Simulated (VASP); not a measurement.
A run of VASP 6.6.1:

The input INCAR:

```
PREC     = Accurate       # precision mode
ENCUT    = 1330           # plane-wave cutoff, eV
EDIFF    = 1E-7           # SCF threshold, eV
ISMEAR   = 0              # smearing method
SIGMA    = 0.1            # smearing width, eV
LREAL    = False          # projectors in reciprocal space
LASPH    = True           # aspherical terms in the spheres
NELM     = 120            # most SCF steps
ALGO     = Normal         # electronic algorithm
ISIF     = 3              # what is computed and relaxed
LWAVE    = False          # write WAVECAR
LCHARG   = False          # write CHGCAR
GGA      = PE             # functional
IBRION   = 2              # ionic algorithm
NSW      = 100            # ionic steps
EDIFFG   = -0.01          # ionic threshold
GGA_COMPAT= False        
NELMIN   = 4
```

KPOINTS

```
regular mesh
0
Gamma
  12 12 6
```

Contents of POSCAR:

```
B3N2
1.0
    3.3332242036      0.0000000000      0.0000000000
   -1.6666121018      2.8866568369      0.0000000000
    0.0000000000      0.0000000000      8.4460012247
B N
3 2
Direct
    0.5000000000      0.0000000000      0.0000000000
    0.0000000000      0.5000000000      0.0000000000
    0.5000000000      0.5000000000      0.0000000000
    0.0000000000      0.0000000000      0.4347696563
    0.0000000000      0.0000000000      0.5652303437
```

Potentials or basis: VASP PAW PBE potentials, release 64 (B_h, N_h).

Command:

```console
$ cat potpaw_PBE.64/B_h/POTCAR potpaw_PBE.64/N_h/POTCAR > POTCAR
$ mpirun -np 1 vasp_std > vasp.out
```

Hardware: 1 thread of Intel(R) Xeon(R) Platinum 8259CL CPU @ 2.50GHz (Skylake/Cascade Lake), with other jobs on the host.

Problem. How long does it take, and how much memory?

Solution. It took 44 min on 1 thread of Intel(R) Xeon(R) Platinum 8259CL CPU @ 2.50GHz (Skylake/Cascade Lake), on a shared host, peak memory 0.63 GiB. Counts: scf iterations 151, k points 76, ion steps 24.
